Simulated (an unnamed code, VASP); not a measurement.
Two plane-wave programs on AlN

POSCAR

```
AlN
1.0
    0.0000000000      0.0000000000      4.9685071323
   -3.1050151151     -5.3780439376      0.0000000000
    6.2100302301      0.0000000000      0.0000000000
Al N
8 8
Direct
    0.4989857449      0.3333333333      0.1666666667
    0.4989857449      0.3333333333      0.6666666667
    0.4989857449      0.8333333333      0.1666666667
    0.4989857449      0.8333333333      0.6666666667
    0.9989857449      0.1666666667      0.8333333333
    0.9989857449      0.1666666667      0.3333333333
    0.9989857449      0.6666666667      0.8333333333
    0.9989857449      0.6666666667      0.3333333333
    0.8810142551      0.3333333333      0.1666666667
    0.8810142551      0.3333333333      0.6666666667
    0.8810142551      0.8333333333      0.1666666667
    0.8810142551      0.8333333333      0.6666666667
    0.3810142551      0.1666666667      0.8333333333
    0.3810142551      0.1666666667      0.3333333333
    0.3810142551      0.6666666667      0.8333333333
    0.3810142551      0.6666666667      0.3333333333
```

INCAR.step1

```
SYSTEM = AlN
  ALGO = Normal
  EDIFF = 1E-5
  ENCUT = 520
  GGA = PE
  ISIF = 2
  ISMEAR = 0
  LASPH = .True.
  LCHARG = .False.
  LREAL = Auto
  LWAVE = .True.
  NBANDS = 46
  NELM = 80
  PREC = Accurate
  SIGMA = 0.01
```

File INCAR.step2:

```
SYSTEM = AlN
  ALGO = Normal
  EDIFF = 1E-7
  ENCUT = 520
  GGA = PE
  HFSCREEN = 0.2079
  ISIF = 2
  ISMEAR = 0
  ISTART = 1
  LASPH = .True.
  LCHARG = .False.
  LHFCALC = .True.
  LREAL = Auto
  LWAVE = .False.
  NBANDS = 46
  NELM = 80
  PREC = Accurate
  PRECFOCK = Fast
  SIGMA = 0.01
```

The input KPOINTS:

```
k-points
0
Gamma
  2 2 2
  0 0 0
```

Input for the unnamed code:

```yaml
crystal:
  lattice:
    - [0.0, 0.0, 4.9685071323]
    - [-3.1050151151, -5.3780439376, 0.0]
    - [6.2100302301, 0.0, 0.0]
  atoms:
    - { symbol: Al, position: [0.4989857449, 0.3333333333, 0.1666666667] }
    - { symbol: Al, position: [0.4989857449, 0.3333333333, 0.6666666667] }
    - { symbol: Al, position: [0.4989857449, 0.8333333333, 0.1666666667] }
    - { symbol: Al, position: [0.4989857449, 0.8333333333, 0.6666666667] }
    - { symbol: Al, position: [0.9989857449, 0.1666666667, 0.8333333333] }
    - { symbol: Al, position: [0.9989857449, 0.1666666667, 0.3333333333] }
    - { symbol: Al, position: [0.9989857449, 0.6666666667, 0.8333333333] }
    - { symbol: Al, position: [0.9989857449, 0.6666666667, 0.3333333333] }
    - { symbol: "N", position: [0.8810142551, 0.3333333333, 0.1666666667] }
    - { symbol: "N", position: [0.8810142551, 0.3333333333, 0.6666666667] }
    - { symbol: "N", position: [0.8810142551, 0.8333333333, 0.1666666667] }
    - { symbol: "N", position: [0.8810142551, 0.8333333333, 0.6666666667] }
    - { symbol: "N", position: [0.3810142551, 0.1666666667, 0.8333333333] }
    - { symbol: "N", position: [0.3810142551, 0.1666666667, 0.3333333333] }
    - { symbol: "N", position: [0.3810142551, 0.6666666667, 0.8333333333] }
    - { symbol: "N", position: [0.3810142551, 0.6666666667, 0.3333333333] }
basis:
  ecutwfc: 420
  xc_grid: 2
kpoints:
  mp_grid: { grid: [2, 2, 2], shift: [0.0, 0.0, 0.0] }
hamiltonian:
  xc: hse06
scf:
  occupations: { method: gaussian, width: 0.01 }
output:
  forces: true
  stress: true
  eigenvalues: true
  write_density: true
  write_potential: true
  elf: true
  volumetric_format: npy
```

Alike in both runs: task single point; functional HSE06; k mesh 2 × 2 × 2; occupations gaussian, width 0.01 eV; no spin polarisation.

|  | VASP | unnamed code |
| --- | --- | --- |
| version | VASP 6.6.1 | unnamed code |
| potentials or method | VASP PAW PBE potentials, release 64 (Al, N) | scalar-relativistic, plane waves, PAW |
| plane-wave cutoff (eV) | 520 | 420 |
| valence electrons in the cell | 64 | 64 |

|  | VASP | unnamed code | unnamed code less VASP |
| --- | --- | --- | --- |
| gap on the k mesh at the Fermi level (eV) | 5.63 | 5.63 | +0.001 |
| least direct gap on the mesh (eV) | 5.63 | 5.63 | +0.001 |
| pressure (GPa) | -0.2 | 0.0 | +0.20 |
| traceless stress, the component that is largest in VASP (GPa) | -0.16 | -0.22 | -0.057 |
| rms of the force components (eV/Å) | 0.008 | 0.009 | +0.0017 |

Atom by atom the forces differ by 0.002 eV/Å (rms over components). The unnamed code's warnings: stress exchange threshold loose, stress scf threshold loose.

The k mesh is coarse, so the values compare programs but aren't converged.

Time and hardware:

- unnamed code: 3.4 s of wall time on 8 threads of an AMD EPYC 9R45 (Zen 5), started by `dft run input.yaml --threads 8 --pin off --max-ram 20480MiB --backend cpu --events-out ev --progress --plain --runs-dir out`.

Each time is that of a single run on a host shared with other jobs, which can slow it. A run may also have computed things that aren't shown. The unnamed code was a development build. These times show the scale of the cost.
